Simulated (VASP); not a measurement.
Here is a VASP 6.6.1 calculation.

The input INCAR:

```
ALGO = Normal
EDIFF = 1E-7
ENCUT = 520
GGA = PS
ISIF = 2
ISMEAR = 0
LASPH = T
LCHARG = F
LREAL = F
LWAVE = F
NBANDS = 18
NELM = 80
PREC = Accurate
SIGMA = 0.1
```

The input KPOINTS:

```
k-points
0
Gamma
  14 14 14
```

Contents of POSCAR:

```
ScAl3
1.0
    3.9084466706      0.0000000000      0.0000000000
    0.0000000000      3.9084466706      0.0000000000
    0.0000000000      0.0000000000      3.9084466706
Sc Al
1 3
Direct
    0.0000000000      0.0000000000      0.0000000000
    0.5000000000      0.0000000000      0.5000000000
    0.0000000000      0.5000000000      0.5000000000
    0.5000000000      0.5000000000      0.0000000000
```

Potentials or basis: VASP PAW PBE potentials, release 64 (Sc_sv, Al).

The run is started by

```sh
$ cat potpaw_PBE.64/Sc_sv/POTCAR potpaw_PBE.64/Al/POTCAR > POTCAR
$ mpirun -np 1 vasp_std > vasp.out
```

(1) Predict the band gap on the k mesh.

(2) Predict the pressure.

Results:

(1) zero (bands 10 and 11 overlap by 4.28 eV).

(2) 14.6 GPa.

Caveat: the cell differs from its parent crystal (equal strain along all axes, cell held: -4.0 %); the cell stands under pressure; the PAW data sets were made with another functional, which shifts forces and pressure a little.

Timing: the PBEsol single point behind this (4 atoms in its input) needed 58 s of wall time on one MPI rank of Intel Xeon 6975P-C (Granite Rapids). The host was shared, so the time is rough.
